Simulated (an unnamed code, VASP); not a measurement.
Two plane-wave programs on AlNi3

POSCAR

```
AlNi3
1.0
    0.0000000000      2.8923340476      2.8923340476
    2.8923340476      0.0000000000      2.8923340476
    2.8923340476      2.8923340476      0.0000000000
Al Ni
1 3
Direct
    0.5000000000      0.5000000000      0.5000000000
    0.2500000000      0.2500000000      0.2500000000
    0.0000000000      0.0000000000      0.0000000000
    0.7500000000      0.7500000000      0.7500000000
```

The input INCAR.step1:

```
SYSTEM = AlNi3
ALGO     = Normal         ! electronic algorithm
EDIFF    = 1E-4           ! SCF threshold, eV
ENCUT    = 520            ! plane-wave cutoff, eV
GGA      = PE             ! functional
ISMEAR   = 0              ! smearing method
LASPH    = .True.         ! aspherical terms in the spheres
LCHARG   = .False.        ! write CHGCAR
LREAL    = .False.        ! projectors in reciprocal space
LWAVE    = .True.         ! write WAVECAR
NBANDS   = 24             ! bands
NELM     = 60             ! most SCF steps
PREC     = Accurate       ! precision mode
SIGMA    = 0.1            ! smearing width, eV
```

File INCAR.step2:

```
SYSTEM = AlNi3
ALGO     = Normal         ! electronic algorithm
EDIFF    = 1E-6           ! SCF threshold, eV
ENCUT    = 520            ! plane-wave cutoff, eV
ISIF     = 2              ! what is computed and relaxed
ISMEAR   = 0              ! smearing method
ISTART   = 1            
LASPH    = .True.         ! aspherical terms in the spheres
LCHARG   = .True.         ! write CHGCAR
LELF     = .True.         ! ELF
LMIXTAU  = .True.       
LREAL    = .False.        ! projectors in reciprocal space
LVHAR    = .True.       
LWAVE    = .False.        ! write WAVECAR
METAGGA  = R2SCAN         ! meta-GGA
NBANDS   = 24             ! bands
NELM     = 60             ! most SCF steps
PREC     = Accurate       ! precision mode
SIGMA    = 0.1            ! smearing width, eV
```

The input KPOINTS:

```
k-points
0
Gamma
  14 14 14
  0 0 0
```

Input for the unnamed code:

```yaml
crystal:
  lattice:
    - [0.0, 2.8923340476, 2.8923340476]
    - [2.8923340476, 0.0, 2.8923340476]
    - [2.8923340476, 2.8923340476, 0.0]
  atoms:
    - { symbol: Al, position: [0.5, 0.5, 0.5] }
    - { symbol: Ni, position: [0.25, 0.25, 0.25] }
    - { symbol: Ni, position: [0.0, 0.0, 0.0] }
    - { symbol: Ni, position: [0.75, 0.75, 0.75] }
basis:
  ecutwfc: 500
kpoints:
  mp_grid: { grid: [14, 14, 14] }
hamiltonian:
  xc: r2scan
scf:
  occupations: { method: gaussian, width: 0.1 }
output:
  forces: true
  stress: true
  eigenvalues: true
```

Alike in both runs: task single point; functional r2SCAN; k mesh 14 × 14 × 14; occupations gaussian, width 0.1 eV; no spin polarisation.

```csv
,VASP,unnamed code
version,VASP 6.6.1,unnamed code
potentials or method,"VASP PAW PBE potentials, release 64 (Al, Ni)","scalar-relativistic, plane waves, PAW"
plane-wave cutoff (eV),520,500
valence electrons in the cell,33,57
```

The unnamed code gave:

| Quantity | Value |
| --- | --- |
| gap on the k mesh at the Fermi level (eV) | none |
| pressure (GPa) | -15.4 |

**Question.** Estimate VASP's values.

**Answer.** gap on the k mesh at the Fermi level (eV): none; pressure (GPa): -15.2.

VASP's potentials were made for PBE, not for r2SCAN. A gap of «none» marks a metal or a gap that the smearing closes. The functional is the same, so the differences come from potentials, cutoffs and numerics. VASP's potentials hold 33 valence electrons a cell and the unnamed code's 57, so a difference there can come from the potentials and not from the codes.

Cost of the runs:

|  | unnamed code | VASP |
| --- | --- | --- |
| wall time | 46 s | not given |
| run on | 1 thread | 1 core |
| processor | Intel Xeon at 2.5 GHz (Skylake/Cascade Lake) | Intel Xeon Platinum 8488C (Sapphire Rapids) |
| launch command | `dft run input.yaml --threads 1 --pin off --max-ram 2560MiB --backend cpu --events-out ev --progress --plain --runs-dir out` | `mpirun -np 1 vasp_std > vasp.out` |

Each time is that of a single run on a shared host, so it is rough. A time includes anything else that the run computed. The unnamed code was a development build.
